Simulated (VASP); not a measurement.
Set up this calculation in VASP 6.6.1, as the native input.

- Task: single point
- Functional: PBE
- Dispersion: D3(BJ)
- Potentials or basis: VASP PAW PBE potentials, release 64 (Ga_d, Au)
- Cutoff: 520 eV
- k mesh: 6 × 6 × 1
- Occupations: gaussian, width 0.1 eV
- Spin: no spin polarisation
- Dipole correction: yes
- Further INCAR settings: ALGO = Normal; EDIFF = 1e-06; NBANDS = 32

The structure of GaAu lies in POSCAR:

```
GaAu
1.0
    4.3691180000      0.0000000000      0.0000000000
   -2.1845590000      3.7837670000      0.0000000000
    0.0000000000      0.0000000000     18.0000000000
Ga Au
2 2
Direct
    0.3333333300      0.6666666700      0.3950000000
    0.6666666700      0.3333333300      0.6050000000
    0.0000000000      0.0000000000      0.3950000000
    0.0000000000      0.0000000000      0.6050000000
```

These files were run (other wordings do the same):

INCAR

```
PREC = Accurate
ENCUT = 520
EDIFF = 1E-6
ISMEAR = 0
SIGMA = 0.1
LREAL = F
LASPH = T
NELM = 100
ALGO = Normal
ISIF = 2
LWAVE = F
LCHARG = F
LDIPOL = T
IDIPOL = 3
DIPOL = 0.5 0.5 0.500
GGA = PE
IVDW = 12
NBANDS = 32
```

KPOINTS

```
Automatic mesh
0
Gamma
  6 6 1
```

Potentials or basis: VASP PAW PBE potentials, release 64 (Ga_d, Au).

Command:

```sh
$ cat potpaw_PBE.64/Ga_d/POTCAR potpaw_PBE.64/Au/POTCAR > POTCAR
$ mpirun -np 1 vasp_std > vasp.out
```

Results of the run:

```
Largest force              : 0.349 eV/Å
Band gap on the k mesh     : zero (bands 24 and 25 overlap by 1.85 eV)
Dispersion energy per atom : -0.187 eV
```

Caveat: spin-orbit coupling is left out, which moves the levels of the heavy elements.

It took 99 s on 1 thread of AMD EPYC 7R43 64-Core Processor (Zen 3) (shared host), peak memory 0.34 GiB.
